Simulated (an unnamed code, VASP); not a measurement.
CdGeS2 in VASP and in the unnamed code

Contents of INCAR:

```
PREC     = Accurate       # precision mode
ENCUT    = 600            # plane-wave cutoff, eV
EDIFF    = 1E-7           # SCF threshold, eV
ISMEAR   = 0              # smearing method
SIGMA    = 0.1            # smearing width, eV
LREAL    = F              # projectors in reciprocal space
LASPH    = T              # aspherical terms in the spheres
NELM     = 80             # most SCF steps
ALGO     = Normal         # electronic algorithm
ISIF     = 3              # what is computed and relaxed
LWAVE    = F              # write WAVECAR
LCHARG   = F              # write CHGCAR
GGA      = PE             # functional
IBRION   = 2              # ionic algorithm
NSW      = 90             # ionic steps
EDIFFG   = -0.04          # ionic threshold
```

The input KPOINTS:

```
Automatic mesh
0
Gamma
  4 4 6
```

POSCAR

```
CdGeS2
1.0
    4.9599484600      0.0000000000      0.0000000000
    0.0000000000      4.9599484600      0.0000000000
    0.0000000000      0.0000000000      3.0130225200
Cd Ge S
1 1 2
Direct
    0.5000000000      0.5000000000      0.5000000000
    0.0000000000      0.0000000000      0.0000000000
    0.5000000000      0.0000000000      0.0000000000
    0.0000000000      0.5000000000      0.0000000000
```

Input for the unnamed code:

```yaml
crystal:
  lattice:
    - [4.95994846, 0.0, 0.0]
    - [0.0, 4.95994846, 0.0]
    - [0.0, 0.0, 3.01302252]
  atoms:
    - { symbol: Cd, position: [0.5, 0.5, 0.5] }
    - { symbol: Ge, position: [0.0, 0.0, 0.0] }
    - { symbol: S, position: [0.5, 0.0, 0.0] }
    - { symbol: S, position: [0.0, 0.5, 0.0] }
basis:
  ecutwfc: 420
kpoints:
  mp_grid: { grid: [4, 4, 6] }
hamiltonian:
  xc: pbe
scf:
  occupations: { method: gaussian, width: 0.1 }
  lower_state_search: "off"
output:
  forces: true
  stress: true
  eigenvalues: true
relax:
  adjacent_minimum: "off"
  f_tol: 0.04
  max_steps: 70
  cell: { stress_tol: 0.4 }
```

Alike in both runs: task relaxation of cell and atoms; functional PBE; k mesh 4 × 4 × 6; occupations gaussian, width 0.1 eV; no spin polarisation.

```csv
,VASP,unnamed code
version,VASP 6.6.1,unnamed code
potentials or method,"VASP PAW PBE potentials, release 64 (Cd, Ge_d, S)","scalar-relativistic, plane waves, PAW"
plane-wave cutoff (eV),600,420
valence electrons in the cell,38,46
```

```csv
,VASP,unnamed code,unnamed code less VASP
"gap on the k mesh at the Fermi level, each at its own relaxed structure (eV)",none,none,-
relaxed volume (Å³/atom),20.38,20.39,+0.013
relaxed length of the cell vector where the two differ most in proportion (Å),3.476,3.483,+0.0069
```

A gap of «none» marks a metal or a gap that the smearing closes. VASP's potentials hold 38 valence electrons a cell and the unnamed code's 46, so a difference there can come from the potentials and not from the codes.

How long it took:

|  | VASP | unnamed code |
| --- | --- | --- |
| wall time | not given | 27 s |
| run on | 1 core | 1 thread |
| processor | virtual AMD Turin | Arm Neoverse V2 |
| launch command | `mpirun -np 1 vasp_std > vasp.out` | `dft run input.yaml --threads 1 --pin off --max-ram 2048MiB --backend cpu --events-out ev --progress --plain --runs-dir out` |

Each run was timed once on a host shared with other jobs, which can slow it. The unnamed code's time covers its whole relaxation, of 10 steps. The unnamed code was a development build.
